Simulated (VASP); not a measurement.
Input of a VASP 6.6.1 run:

The input INCAR:

```
SYSTEM = Cu3O2
ALGO = Normal ; EDIFF = 1E-6
ENCUT = 820 ; GGA = PE
GGA_COMPAT = .FALSE. ; ISIF = 2
ISMEAR = -1 ; LASPH = .TRUE.
LCHARG = .FALSE. ; LREAL = .FALSE.
LWAVE = .FALSE. ; NBANDS = 42
NELM = 120 ; PREC = Accurate
SIGMA = 0.05
```

The input KPOINTS:

```
k-points
0
G
  9 9 9
  0 0 0
```

File POSCAR:

```
Cu3O2
1.0
   -2.0138222984      2.0138222984      3.6667889867
    2.0138222984     -2.0138222984      3.6667889867
    2.0138222984      2.0138222984     -3.6667889867
Cu O
3 2
Direct
    0.0000000000      0.0000000000      0.0000000000
    0.7500000000      0.2500000000      0.5000000000
    0.2500000000      0.7500000000      0.5000000000
    0.5000000000      0.0000000000      0.5000000000
    0.0000000000      0.5000000000      0.5000000000
```

Potentials or basis: VASP PAW PBE potentials, release 64 (Cu_sv_GW, O).

Command:

```sh
$ cat potpaw_PBE.64/Cu_sv_GW/POTCAR potpaw_PBE.64/O/POTCAR > POTCAR
$ mpirun -np 1 vasp_std > vasp.out
```

Problem. Predict the band gap on the k mesh.

Solution. Zero (an odd number of electrons rules out a gap without spin polarisation).

Problem. Estimate the pressure.

Solution. 1.1 GPa.

Stress tensor (GPa, compression positive):
```
1.05 0.00 0.00
0.00 1.05 0.00
0.00 0.00 1.25
```

With open d or f shells a metallic result of PBE can be an artefact of self-interaction; +U or a hybrid may open a gap.

Run time: the PBE single point behind this (5 atoms in its input) took 25 min of wall time on one MPI rank of AMD EPYC 7R43 (Zen 3). The host was shared with other jobs, which can slow a run.
